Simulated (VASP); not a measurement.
# GaN (C2/m) in VASP: relaxation of cell and atoms with PBE

Aim: the relaxation of cell and atoms of GaN with PBE.

Program: VASP 6.6.1. These are calculated values, not measurements. Logs are shortened: lines on timing, memory, paths and dates and some standing lists are left out, and cuts for length are marked.

### 1 The cell of the first run

Symmetry: C2/m, No. 12, monoclinic system. Conventional cell: a = 5.579 Å, b = 3.126 Å, c = 5.527 Å, α = 90.00°, β = 95.91°, γ = 90.00°. Within 2.7 Å of Ga (site symmetry m) lie 3 N at 2.01 to 2.02 Å. Within 2.0 Å of N (site symmetry m) lie 1 N at 1.50 Å.

### 2 Relaxation of cell and atoms, PBE

Contents of INCAR:

```
SYSTEM = GaN
PREC = Accurate
ENCUT = 600
EDIFF = 1E-7
ISMEAR = 0
SIGMA = 0.1
LREAL = .FALSE.
LASPH = .TRUE.
NELM = 100
ALGO = Normal
ISIF = 3
LWAVE = .FALSE.
LCHARG = .FALSE.
GGA = PE
IBRION = 2
NSW = 100
EDIFFG = -0.01
```

Contents of KPOINTS:

```
Automatic mesh
0
G
  16 16 8
  0 0 0
```

Contents of POSCAR:

```
GaN
1.0
    2.7897226469     -1.5628838860      0.0000000000
    2.7897226469      1.5628838860      0.0000000000
   -0.5686629283      0.0000000000      5.4977087103
Ga N
2 2
Direct
    0.7912696759      0.7912696759      0.2115821490
    0.2087303241      0.2087303241      0.7884178510
    0.5216164338      0.5216164338      0.6361058055
    0.4783835662      0.4783835662      0.3638941945
```

Potentials or basis: VASP PAW PBE potentials, release 64 (Ga_d, N).

Run with:

```sh
cat potpaw_PBE.64/Ga_d/POTCAR potpaw_PBE.64/N/POTCAR > POTCAR
mpirun -np 1 vasp_std > vasp.out
```

OUTCAR:

```text
SYSTEM = GaN
   PREC = Accurate
   ENCUT = 600
   EDIFF = 1E-7
   ISMEAR = 0
   LREAL = .FALSE.
   LASPH = .TRUE.
   NELM = 100
   ISIF = 3
   GGA = PE
   IBRION = 2
   NSW = 100
   EDIFFG = -0.01

 ion  position               nearest neighbor table
   1  0.791  0.791  0.212-   4 2.01   4 2.02   4 2.02   2 2.81   2 2.81
   2  0.209  0.209  0.788-   3 2.01   3 2.02   3 2.02   1 2.81   1 2.81
   3  0.522  0.522  0.636-   4 1.50   2 2.01   2 2.02   2 2.02
   4  0.478  0.478  0.364-   3 1.50   1 2.01   1 2.02   1 2.02

  LATTYP: Found a base centered monoclinic cell.
 ALAT       =     5.5794452938
 B/A-ratio  =     0.5602291281
 C/A-ratio  =     0.9906075570
 COS(beta)  =    -0.1028874152

  Lattice vectors:

 A1 = (   2.7897226469,  -1.5628838860,   0.0000000000)
 A2 = (   2.7897226469,   1.5628838860,   0.0000000000)
 A3 = (  -0.5686629283,   0.0000000000,   5.4977087103)

Analysis of symmetry for initial positions (statically):
=====================================================================
 Subroutine PRICEL returns:
 Original cell was already a primitive cell.

 Routine SETGRP: Setting up the symmetry group for a
 base centered monoclinic supercell.

 Subroutine GETGRP returns: Found  4 space group operations
 (whereof  4 operations were pure point group operations)
 out of a pool of  4 trial point group operations.

The static configuration has the point symmetry C_2h.

Analysis of symmetry for dynamics (positions and initial velocities):
=====================================================================
 Subroutine PRICEL returns:
 Original cell was already a primitive cell.

 Routine SETGRP: Setting up the symmetry group for a
 base centered monoclinic supercell.

 Subroutine GETGRP returns: Found  4 space group operations
 (whereof  4 operations were pure point group operations)
 out of a pool of  4 trial point group operations.

The dynamic configuration has the point symmetry C_2h.

 Subroutine INISYM returns: Found  4 space group operations
 (whereof  4 operations are pure point group operations),
 and found     1 'primitive' translations

----------------------------------------------------------------------------------------

                                     Primitive cell

  volume of cell :      47.9402

  direct lattice vectors                    reciprocal lattice vectors
     2.789722647 -1.562883886  0.000000000     0.179229287 -0.319921399  0.018538823
     2.789722647  1.562883886  0.000000000     0.179229287  0.319921399  0.018538823
    -0.568662928  0.000000000  5.497708710     0.000000000  0.000000000  0.181893959

  length of vectors
     3.197680173  3.197680173  5.527040672     0.367173701  0.367173701  0.181893959

  position of ions in fractional coordinates (direct lattice)
     0.791269676  0.791269676  0.211582149
     0.208730324  0.208730324  0.788417851
     0.521616434  0.521616434  0.636105806
     0.478383566  0.478383566  0.363894194

  ion indices of the primitive-cell ions
   primitive index   ion index
                 1           1
                 2           2
                 3           3
                 4           4

----------------------------------------------------------------------------------------

 KPOINTS: Automatic mesh

Automatic generation of k-mesh.
 Grid dimensions read from file:
 generate k-points for:   16   16    8

 Generating k-lattice:

  Cartesian coordinates                     Fractional coordinates (reciprocal lattice)
     0.011201830 -0.019995087  0.001158676     0.062500000 -0.000000000  0.000000000
     0.011201830  0.019995087  0.001158676    -0.000000000  0.062500000  0.000000000
     0.000000000  0.000000000  0.022736745     0.000000000  0.000000000  0.125000000

  Length of vectors
     0.022948356  0.022948356  0.022736745

  Shift w.r.t. Gamma in fractional coordinates (k-lattice)
     0.000000000  0.000000000  0.000000000

 Subroutine IBZKPT returns following result:
 ===========================================

 Found    554 irreducible k-points:

 Following reciprocal coordinates:
            Coordinates               Weight
  0.000000  0.000000  0.000000      1.000000
  0.062500  0.000000  0.000000      4.000000
  0.125000  0.000000  0.000000      4.000000
  0.187500  0.000000 -0.000000      4.000000
  0.250000  0.000000  0.000000      4.000000
  0.312500  0.000000  0.000000      4.000000
[... 16 lines left out ...]
 -0.125000  0.062500  0.000000      4.000000
 -0.062500  0.062500  0.000000      2.000000
 [... further k-points ...]
   k-points           NKPTS =    554   k-points in BZ     NKDIM =    554   number of bands    NBANDS=     22
   number of dos      NEDOS =    301   number of ions     NIONS =      4
   total plane-waves  NPLWV =  37632
   dimension x,y,z NGX =    28 NGY =   28 NGZ =   48
   dimension x,y,z NGXF=    56 NGYF=   56 NGZF=   96
   ions per type =               2   2
   NGX,Y,Z   is equivalent  to a cutoff of  14.56, 14.56, 14.44 a.u.
   NGXF,Y,Z  is equivalent  to a cutoff of  29.11, 29.11, 28.88 a.u.
 SYSTEM =  GaN
   PREC   = accura    normal or accurate (medium, high low for compatibility)
   ISTART =      0    job   : 0-new  1-cont  2-samecut
   ICHARG =      2    charge: 1-file 2-atom 10-const
   ISPIN  =      1    spin polarized calculation?
   LNONCOLLINEAR =      F non collinear calculations
   LSORBIT =      F    spin-orbit coupling
   LASPH  =      T    aspherical Exc in radial PAW
   ENCUT  =  600.0 eV  44.10 Ry    6.64 a.u.   6.39  6.39 11.04*2*pi/ulx,y,z
   NELM   =    100;   NELMIN=  2; NELMDL= -5     # of ELM steps
   EDIFF  = 0.1E-06   stopping-criterion for ELM
   LREAL  =      F    real-space projection
   EDIFFG = -.1E-01   stopping-criterion for IOM
   NSW    =    100    number of steps for IOM
   IBRION =      2    ionic relax: 0-MD 1-quasi-New 2-CG
   NFREE  =      1    steps in history (QN), initial steepest desc. (CG)
   ISIF   =      3    stress and relaxation
   ISYM   =      2    0-nonsym 1-usesym 2-fastsym
   POTIM  = 0.5000    time-step for ionic-motion
   TEBEG  =    0.0;   TEEND  =   0.0 temperature during run
   PSTRESS=    0.0 pullay stress
   NELECT =      36.0000    total number of electrons
   NUPDOWN=      -1.0000    fix difference up-down
   EMIN   =  10.00;   EMAX   =-10.00  energy-range for DOS
   EFERMI =   0.00;   METHOD = LEGACY
   ISMEAR =     0;   SIGMA  =   0.10  broadening in eV -4-tet -1-fermi 0-gaus
   EFERMI_NEDOS =   21; number of points for ismear=-14 and -15
   IALGO  =     38    algorithm
   IMIX   =      4    mixing-type and parameters
     AMIX     =   0.40;   BMIX     =  1.00
     AMIX_MAG =   1.60;   BMIX_MAG =  1.00
  volume/ion in A,a.u.               =      11.99        80.88
  Fermi-wavevector in a.u.,A,eV,Ry     =   1.488021  2.811953 30.126125  2.214208
  Thomas-Fermi vector in A             =   2.601109
   LORBIT       =      0    0 simple, 1 ext, 2 COOP (PROOUT), +10 PAW based schemes
   GGA     = PE    functional components
   LHFCALC =     F    Hartree Fock is set to
   AEXX    =    0.0000 exact exchange contribution
   IVDW    =     0    specifies the selected vdW correction
   LEPSILON=     F    determine dielectric tensor
   LRPA    =     F    only Hartree local field effects (RPA)
 conjugate gradient relaxation of ions
 non-spin polarized calculation
 Gauss-broadening in eV      SIGMA  =   0.10
  energy-cutoff  :      600.00
  volume of cell :       47.94
 maximum number of plane-waves:      1619
 NGX is ok and might be reduce to    28
   NGX = 13   NGY = 13   NGZ = 23

--------------------------------------- Ionic step        1  -------------------------------------------

 number of electron      36.0000001 magnetization

 Free energy of the ion-electron system (eV)
  ---------------------------------------------------
  ext. energy  EPLUGINS =         0.00000000
  ---------------------------------------------------
  free energy    TOTEN  =       -21.77894441 eV

  energy without entropy =      -21.77724820  energy(sigma->0) =      -21.77809631

------------------------ aborting loop because EDIFF is reached ----------------------------------------

  FORCE on cell =-STRESS in cart. coord.  units (eV):
  Direction    XX          YY          ZZ          XY          YZ          ZX
  --------------------------------------------------------------------------------------
  -------------------------------------------------------------------------------------
  Total       -0.0143037      0.0260246      0.0608155      0.0000000      0.0000000     -0.0134364
  in kB       -0.4780335      0.8697518      2.0324763      0.0000000      0.0000000     -0.4490507
  external PRESSURE =       0.8080649 kB  Pullay stress =       0.0000000 kB
[... 99 lines left out ...]
  energy  without entropy=      -21.7774100828  energy(sigma->0) =      -21.77822071

--------------------------------------- Ionic step        4  -------------------------------------------

 number of electron      36.0000001 magnetization

 Free energy of the ion-electron system (eV)
  ---------------------------------------------------
  ext. energy  EPLUGINS =         0.00000000
  ---------------------------------------------------
  free energy    TOTEN  =       -21.77905206 eV

  energy without entropy =      -21.77746696  energy(sigma->0) =      -21.77825951

 E-fermi :   6.3414     XC(G=0): -11.5436

 val. band max:        6.3386274678   @ k =  -0.4375   0.1250   0.1250
 cond. band min:       6.3466683438   @ k =  -0.3750   0.2500   0.0000
 fundamental gap:      0.0080408760
 Fermi energy:         6.3414086404

 k-point     1 :       0.0000    0.0000    0.0000
  band No.  band energies     occupation
      1     -12.8319      2.00000
      2      -8.9315      2.00000
      3      -8.4914      2.00000
      4      -8.4668      2.00000
      5      -8.4451      2.00000
      6      -8.4429      2.00000
[... 574 lines left out ...]
      6      -8.4376      2.00000
[... 14 lines left out ...]
     21      12.3264      0.00000
     22      13.0149      0.00000

 [... further k-points ...]
[... 5 lines left out ...]
  --------------------------------------------------------------------------------------
  -------------------------------------------------------------------------------------
  Total        0.0008076      0.0009833      0.0019371      0.0000000      0.0000000     -0.0121248
  in kB        0.0269728      0.0328440      0.0647001      0.0000000      0.0000000     -0.4049759
  external PRESSURE =       0.0415056 kB  Pullay stress =       0.0000000 kB
[... 19 lines left out ...]
  FREE ENERGIE OF THE ION-ELECTRON SYSTEM (eV)
  ---------------------------------------------------
  free  energy   TOTEN  =       -21.7790520617 eV

  energy  without entropy=      -21.7774669619  energy(sigma->0) =      -21.77825951

 reached required accuracy - stopping structural energy minimisation
```

It took 27 min on 1 thread of Intel Xeon Platinum 8375C at 2.90GHz (Ice Lake), shared host; peak memory 0.7 GiB.

Results:

```
Free energy                            : -21.7791 eV
Relaxed volume                         : 11.99 Å³/atom
Relaxed cell                           : a = 3.198 Å, b = 3.198 Å, c = 5.529 Å, α = 95.18°, β = 95.18°, γ = 58.55°
Space group after relaxing (to 0.05 Å) : C2/m (No. 12)
Energy gained by relaxing              : 0.0 meV/atom
Ionic steps                            : 4
Pressure after relaxing                : 0.0 GPa
Largest force after relaxing           : 0.006 eV/Å
Band gap on the k mesh                 : zero (band 18 reaches 7.15 eV, above the bottom of band 19 at 5.92 eV)
```

Forces in eV/Å, atoms in the order of the input:
```
Ga  -0.004  0.000 -0.001
Ga   0.004  0.000  0.001
N    0.005  0.000 -0.004
N   -0.005  0.000  0.004
```

Step by step:
```
step  energy change (eV)  largest force (eV/Å)  pressure (GPa)  volume (Å³)
   1              0.0000                0.0474            0.08        47.94
   2             -0.0001                0.0329           -0.11        47.98
   3             -0.0001                0.0116           -0.01        47.97
   4             -0.0001                0.0059            0.00        47.97
```

Final structure:
```yaml
crystal:
  lattice:
    - [2.78941, -1.56363, -0.00094]
    - [2.78941, 1.56363, -0.00094]
    - [-0.57044, 0.00000, 5.49915]
  atoms:
    - { symbol: Ga, position: [0.79119, 0.79119, 0.21172] }
    - { symbol: Ga, position: [0.20881, 0.20881, 0.78828] }
    - { symbol: N, position: [0.52166, 0.52166, 0.63641] }
    - { symbol: N, position: [0.47834, 0.47834, 0.36360] }
```
